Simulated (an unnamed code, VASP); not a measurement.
# One calculation of Cd3In3O2, two programs

```
Cd In O
1.0
     3.34232    0.00000    0.00000
    -1.67116    2.89454    0.00000
     0.00000    0.00000   17.14184
Cd In O
3 3 2
Direct
  0.33333 0.66667 0.19399
  0.66667 0.33333 0.80601
  0.00000 0.00000 0.50000
  0.00000 0.00000 0.00000
  0.33333 0.66667 0.65622
  0.66667 0.33333 0.34378
  0.33333 0.66667 0.06408
  0.66667 0.33333 0.93592
```

Alike in both runs: task single point; functional PBE; k mesh 6 × 6 × 2; occupations gaussian, width 0.2 eV; no spin polarisation.

```csv
,VASP,unnamed code
version,VASP 6.6.1,unnamed code
potentials or method,"VASP PAW PBE potentials, release 64 (Cd, In_d, O)","scalar-relativistic, plane waves, PAW"
plane-wave cutoff (eV),520,420
valence electrons in the cell,87,111
```

```csv
,VASP,unnamed code,unnamed code less VASP
gap on the k mesh at the Fermi level (eV),none,none,-
pressure (GPa),-0.1,-0.4,-0.24
"traceless stress, the component that is largest in VASP (GPa)",0.77,0.58,-0.197
rms of the force components (eV/Å),0.036,0.016,-0.0205
```

Atom by atom the forces differ by 0.023 eV/Å (rms over components). A gap of «none» marks a metal or a gap that the smearing closes. The functional is the same, so the differences come from potentials, cutoffs and numerics. VASP's potentials hold 87 valence electrons a cell and the unnamed code's 111, so a difference there can come from the potentials and not from the codes.

The k mesh is coarse, so the values compare programs but aren't converged.

Cost of the runs:

|  | VASP | unnamed code |
| --- | --- | --- |
| wall time | not given | 4.4 s |
| run on | 1 core | 1 thread |
| processor | Intel Xeon 6975P-C (Granite Rapids) | Intel Xeon 6975P-C (Granite Rapids) |
| launch command | `mpirun -np 1 vasp_std > vasp.out` | `dft run input.yaml --threads 1 --pin off --max-ram 2560MiB --backend cpu --events-out ev --progress --plain --runs-dir out` |

Each time is that of a single run on a host shared with other jobs, which can slow it. A run may also have computed things that aren't shown. The unnamed code was a development build. These times show the scale of the cost.
